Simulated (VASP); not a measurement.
# Si (Fd-3m) in VASP: further runs

Si is run at these levels: PBE-based global hybrid with 10 % exact exchange, PBE-based global hybrid with 25 % exact exchange, PBE-based global hybrid with 40 % exact exchange; tasks: single point.

Program: VASP 6.6.1. These are calculated values, not measurements. Logs are shortened: lines on timing, memory, paths and dates and some standing lists are left out, and cuts for length are marked.

### 1 The cell of the first run

The structure is cubic, space group Fd-3m (No. 227). The conventional cell has a = 5.427 Å, b = 5.427 Å, c = 5.427 Å, α = 90.00°, β = 90.00°, γ = 90.00°. Within 3.1 Å of Si (site symmetry -43m) lie 4 Si at 2.35 Å.

### 2 Single point, PBE-based global hybrid with 10 % exact exchange

POSCAR reads:

```
Si
1.0
    0.0000000000      2.7135600000      2.7135600000
    2.7135600000      0.0000000000      2.7135600000
    2.7135600000      2.7135600000      0.0000000000
Si
2
Direct
    0.2500000000      0.2500000000      0.2500000000
    1.0000000000      1.0000000000      1.0000000000
```

INCAR.step1 reads:

```
SYSTEM = Si
PREC = Accurate
ENCUT = 400
EDIFF = 1E-5
ISMEAR = 0
SIGMA = 0.01
LREAL = .FALSE.
LASPH = .TRUE.
NELM = 120
ALGO = Normal
ISIF = 2
LWAVE = .TRUE.
LCHARG = .FALSE.
NBANDS = 11
GGA = PE
GGA_COMPAT = .FALSE.
```

INCAR.step2 reads:

```
SYSTEM = Si
PREC = Accurate
ENCUT = 400
EDIFF = 1E-6
ISMEAR = 0
SIGMA = 0.01
LREAL = .FALSE.
LASPH = .TRUE.
NELM = 120
ALGO = Normal
ISIF = 2
LWAVE = .FALSE.
LCHARG = .FALSE.
GGA = PE
LHFCALC = .TRUE.
AEXX = 0.1
PRECFOCK = Normal
NBANDS = 11
ISTART = 1
GGA_COMPAT = .FALSE.
```

KPOINTS reads:

```
Automatic mesh
0
G
  4 4 4
  0 0 0
```

Potentials or basis: VASP PAW PBE potentials, release 64 (Si).

Run with:

```sh
$ cat potpaw_PBE.64/Si/POTCAR > POTCAR
$ cp INCAR.step1 INCAR
$ mpirun -np 1 vasp_std > vasp.out
$ cp INCAR.step2 INCAR
$ mpirun -np 1 vasp_std > vasp.out
```

OUTCAR:

```text
SYSTEM = Si
   PREC = Accurate
   ENCUT = 400
   EDIFF = 1E-6
   ISMEAR = 0
   LREAL = .FALSE.
   LASPH = .TRUE.
   NELM = 120
   ISIF = 2
   GGA = PE
   LHFCALC = .TRUE.
   AEXX = 0.1
   PRECFOCK = Normal
   ISTART = 1

 ion  position               nearest neighbor table
   1  0.250  0.250  0.250-   2 2.35   2 2.35   2 2.35   2 2.35
   2  0.000  0.000  0.000-   1 2.35   1 2.35   1 2.35   1 2.35

  LATTYP: Found a face centered cubic cell.
 ALAT       =     5.4271200000

  Lattice vectors:

 A1 = (   0.0000000000,   2.7135600000,   2.7135600000)
 A2 = (   2.7135600000,   0.0000000000,   2.7135600000)
 A3 = (   2.7135600000,   2.7135600000,   0.0000000000)

Analysis of symmetry for initial positions (statically):
=====================================================================
 Subroutine PRICEL returns:
 Original cell was already a primitive cell.

 Routine SETGRP: Setting up the symmetry group for a
 face centered cubic supercell.

 Subroutine GETGRP returns: Found 48 space group operations
 (whereof 24 operations were pure point group operations)
 out of a pool of 48 trial point group operations.

The static configuration has the point symmetry T_d .
 The point group associated with its full space group is O_h .

Analysis of symmetry for dynamics (positions and initial velocities):
=====================================================================
 Subroutine PRICEL returns:
 Original cell was already a primitive cell.

 Routine SETGRP: Setting up the symmetry group for a
 face centered cubic supercell.

 Subroutine GETGRP returns: Found 48 space group operations
 (whereof 24 operations were pure point group operations)
 out of a pool of 48 trial point group operations.

The dynamic configuration has the point symmetry T_d .
 The point group associated with its full space group is O_h .

 Subroutine INISYM returns: Found 48 space group operations
 (whereof 24 operations are pure point group operations),
 and found     1 'primitive' translations

----------------------------------------------------------------------------------------

                                     Primitive cell

  volume of cell :      39.9621

  direct lattice vectors                    reciprocal lattice vectors
     0.000000000  2.713560000  2.713560000    -0.184259792  0.184259792  0.184259792
     2.713560000  0.000000000  2.713560000     0.184259792 -0.184259792  0.184259792
     2.713560000  2.713560000  0.000000000     0.184259792  0.184259792 -0.184259792

  length of vectors
     3.837553354  3.837553354  3.837553354     0.319147321  0.319147321  0.319147321

  position of ions in fractional coordinates (direct lattice)
     0.250000000  0.250000000  0.250000000
     0.000000000  0.000000000  0.000000000

  ion indices of the primitive-cell ions
   primitive index   ion index
                 1           1
                 2           2

----------------------------------------------------------------------------------------

 KPOINTS: Automatic mesh

Automatic generation of k-mesh.
 Grid dimensions read from file:
 generate k-points for:    4    4    4

 Generating k-lattice:

  Cartesian coordinates                     Fractional coordinates (reciprocal lattice)
    -0.046064948  0.046064948  0.046064948     0.250000000  0.000000000  0.000000000
     0.046064948 -0.046064948  0.046064948     0.000000000  0.250000000  0.000000000
     0.046064948  0.046064948 -0.046064948     0.000000000  0.000000000  0.250000000

  Length of vectors
     0.079786830  0.079786830  0.079786830

  Shift w.r.t. Gamma in fractional coordinates (k-lattice)
     0.000000000  0.000000000  0.000000000

 Subroutine IBZKPT returns following result:
 ===========================================

 Found      8 irreducible k-points:

 Following reciprocal coordinates:
            Coordinates               Weight
  0.000000  0.000000  0.000000      1.000000
  0.250000  0.000000  0.000000      8.000000
  0.500000  0.000000  0.000000      4.000000
  0.250000  0.250000  0.000000      6.000000
  0.500000  0.250000  0.000000     24.000000
 -0.250000  0.250000  0.000000     12.000000
  0.500000  0.500000  0.000000      3.000000
 -0.250000  0.500000  0.250000      6.000000
   k-points           NKPTS =      8   k-points in BZ     NKDIM =     64   number of bands    NBANDS=     11
   number of dos      NEDOS =    301   number of ions     NIONS =      2
   total plane-waves  NPLWV =  21952
   dimension x,y,z NGX =    28 NGY =   28 NGZ =   28
   dimension x,y,z NGXF=    56 NGYF=   56 NGZF=   56
   ions per type =               2
   NGX,Y,Z   is equivalent  to a cutoff of  12.13, 12.13, 12.13 a.u.
   NGXF,Y,Z  is equivalent  to a cutoff of  24.26, 24.26, 24.26 a.u.
 SYSTEM =  Si
   PREC   = accura    normal or accurate (medium, high low for compatibility)
   ISTART =      1    job   : 0-new  1-cont  2-samecut
   ICHARG =      0    charge: 1-file 2-atom 10-const
   ISPIN  =      1    spin polarized calculation?
   LNONCOLLINEAR =      F non collinear calculations
   LSORBIT =      F    spin-orbit coupling
   LASPH  =      T    aspherical Exc in radial PAW
   ENCUT  =  400.0 eV  29.40 Ry    5.42 a.u.   6.26  6.26  6.26*2*pi/ulx,y,z
   NELM   =    120;   NELMIN=  2; NELMDL=  0     # of ELM steps
   EDIFF  = 0.1E-05   stopping-criterion for ELM
   LREAL  =      F    real-space projection
   EDIFFG = 0.1E-04   stopping-criterion for IOM
   NSW    =      0    number of steps for IOM
   IBRION =     -1    ionic relax: 0-MD 1-quasi-New 2-CG
   NFREE  =      0    steps in history (QN), initial steepest desc. (CG)
   ISIF   =      2    stress and relaxation
   ISYM   =      3    0-nonsym 1-usesym 2-fastsym
   POTIM  = 0.5000    time-step for ionic-motion
   TEBEG  =    0.0;   TEEND  =   0.0 temperature during run
   PSTRESS=    0.0 pullay stress
   NELECT =       8.0000    total number of electrons
   NUPDOWN=      -1.0000    fix difference up-down
   EMIN   =  10.00;   EMAX   =-10.00  energy-range for DOS
   EFERMI =   0.00;   METHOD = LEGACY
   ISMEAR =     0;   SIGMA  =   0.01  broadening in eV -4-tet -1-fermi 0-gaus
   EFERMI_NEDOS =   21; number of points for ismear=-14 and -15
   IALGO  =     38    algorithm
   IMIX   =      1    mixing-type and parameters
     AMIX     =   0.40;   BMIX     =  1.00
     AMIX_MAG =   1.60;   BMIX_MAG =  1.00
  volume/ion in A,a.u.               =      19.98       134.84
  Fermi-wavevector in a.u.,A,eV,Ry     =   0.957684  1.809760 12.478691  0.917158
  Thomas-Fermi vector in A             =   2.086724
   LORBIT       =      0    0 simple, 1 ext, 2 COOP (PROOUT), +10 PAW based schemes
   GGA     = PE    functional components
   LHFCALC =     T    Hartree Fock is set to
   PRECFOCK=normal    Normal, Fast or Accurate (Low or Medium for compatibility)
   ENCUT4O =  -1.0   cutoff for four orbital integrals eV
   NKREDX  =     1    reduce k-point grid by
   NKREDY  =     1    reduce k-point grid by
   NKREDZ  =     1    reduce k-point grid by
   AEXX    =    0.1000 exact exchange contribution
   HFSCREEN=    0.0000 screening length (either q_TF or 0.3 A-1)
   HFSCREENC=   0.0000 screening length for correlation (either q_TF or 0.3 A-1)
   ENCUTFOCK=  -1.0 apply spherical cutoff to Coloumb kernel
   IVDW    =     0    specifies the selected vdW correction
   LEPSILON=     F    determine dielectric tensor
   LRPA    =     F    only Hartree local field effects (RPA)
 non-spin polarized calculation
 Gauss-broadening in eV      SIGMA  =   0.01
  energy-cutoff  :      400.00
  volume of cell :       39.96
 maximum number of plane-waves:       740
 NGX is ok and might be reduce to    28

 number of electron       8.0000001 magnetization

 Free energy of the ion-electron system (eV)
  ---------------------------------------------------
  ext. energy  EPLUGINS =         0.00000000
  ---------------------------------------------------
  free energy    TOTEN  =       -11.76164831 eV

  energy without entropy =      -11.76164831  energy(sigma->0) =      -11.76164831

 E-fermi :   5.7128     XC(G=0):  -8.6124

 val. band max:        5.5880931088   @ k =   0.0000   0.0000   0.0000
 cond. band min:       6.8160469815   @ k =   0.5000   0.5000   0.0000
 fundamental gap:      1.2279538726
 Fermi energy:         5.7128022767

 k-point     1 :       0.0000    0.0000    0.0000
  band No.  band energies     occupation
      1      -6.9422      2.00000
      2       5.5881      2.00000
      3       5.5881      2.00000
      4       5.5881      2.00000
      5       8.7460      0.00000
      6       8.7460      0.00000
      7       8.7460      0.00000
      8       9.6796      0.00000
      9      14.0327      0.00000
     10      14.0327      0.00000
     11      14.1943      0.00000

 k-point     2 :       0.2500    0.0000    0.0000
  band No.  band energies     occupation
      1      -6.1053      2.00000
      2       1.5023      2.00000
      3       4.8024      2.00000
      4       4.8024      2.00000
      5       8.2227      0.00000
      6       9.7177      0.00000
      7       9.7177      0.00000
      8      13.2682      0.00000
      9      13.4819      0.00000
     10      13.4819      0.00000
     11      15.2583      0.00000

 k-point     3 :       0.5000    0.0000    0.0000
  band No.  band energies     occupation
      1      -4.4971      2.00000
      2      -1.7124      2.00000
      3       4.3354      2.00000
      4       4.3354      2.00000
      5       7.7197      0.00000
      6       9.5369      0.00000
      7       9.5369      0.00000
      8      13.9722      0.00000
      9      16.9525      0.00000
     10      16.9525      0.00000
     11      17.7591      0.00000
[... 43 lines left out ...]
 k-point     7 :       0.5000    0.5000    0.0000
  band No.  band energies     occupation
      1      -2.5938      2.00000
      2      -2.5938      2.00000
      3       2.6017      2.00000
      4       2.6017      2.00000
      5       6.8160      0.00000
      6       6.8160      0.00000
      7      16.5815      0.00000
      8      16.5815      0.00000
      9      17.3896      0.00000
     10      17.3896      0.00000
     11      18.9507      0.00000

 k-point     8 :      -0.2500    0.5000    0.2500
  band No.  band energies     occupation
      1      -2.4202      2.00000
      2      -2.4202      2.00000
      3       1.5759      2.00000
      4       1.5759      2.00000
      5      10.4644      0.00000
      6      10.4644      0.00000
      7      11.2878      0.00000
      8      11.2878      0.00000
      9      17.0263      0.00000
     10      17.0263      0.00000
     11      19.5074      0.00000

------------------------ aborting loop because EDIFF is reached ----------------------------------------

  FORCE on cell =-STRESS in cart. coord.  units (eV):
  Direction    XX          YY          ZZ          XY          YZ          ZX
  --------------------------------------------------------------------------------------
  -------------------------------------------------------------------------------------
  Total        0.4816894      0.4816894      0.4816894      0.0000000      0.0000000     -0.0000000
  in kB       19.3120964     19.3120964     19.3120964      0.0000000      0.0000000     -0.0000000
  external PRESSURE =      19.3120964 kB  Pullay stress =       0.0000000 kB

 VOLUME and BASIS-vectors are now :
 -----------------------------------------------------------------------------
  energy-cutoff  :      400.00
  volume of cell :       39.96
      direct lattice vectors                 reciprocal lattice vectors
     0.000000000  2.713560000  2.713560000    -0.184259792  0.184259792  0.184259792
     2.713560000  0.000000000  2.713560000     0.184259792 -0.184259792  0.184259792
     2.713560000  2.713560000  0.000000000     0.184259792  0.184259792 -0.184259792

 POSITION                                       TOTAL-FORCE (eV/Angst)
 -----------------------------------------------------------------------------------
      1.35678      1.35678      1.35678         0.000000     -0.000000      0.000000
      0.00000      0.00000      0.00000        -0.000000      0.000000     -0.000000
 -----------------------------------------------------------------------------------
    total drift:                                0.000000      0.000000      0.000000

  FREE ENERGIE OF THE ION-ELECTRON SYSTEM (eV)
  ---------------------------------------------------
  free  energy   TOTEN  =       -11.7616483094 eV

  energy  without entropy=      -11.7616483094  energy(sigma->0) =      -11.76164831
```

Run time: 48 s. Hardware: 1 thread of AMD EPYC 7R43 (Zen 3), shared host; peak memory 0.11 GiB.

Results:

```
Free energy            : -11.7616 eV
Pressure               : 1.9 GPa
Band gap on the k mesh : 1.23 eV (least direct gap 3.16 eV)
```

Levels at points of the mesh, in eV from the valence-band top:
```
           k point  band 2  band 3  band 4  band 5  band 6  band 7
(0.00, 0.00, 0.00)    0.00    0.00    0.00    3.16    3.16    3.16
(0.50, 0.00, 0.00)   -7.30   -1.25   -1.25    2.13    3.95    3.95
(0.50, 0.50, 0.00)   -8.18   -2.99   -2.99    1.23    1.23   10.99
```

Caveat: the k points lie up to 0.50 Å⁻¹ apart; the PAW data sets were made with another functional, which shifts forces and pressure a little. A k mesh can miss the band edges.

(Continued in part 2 of 2.)
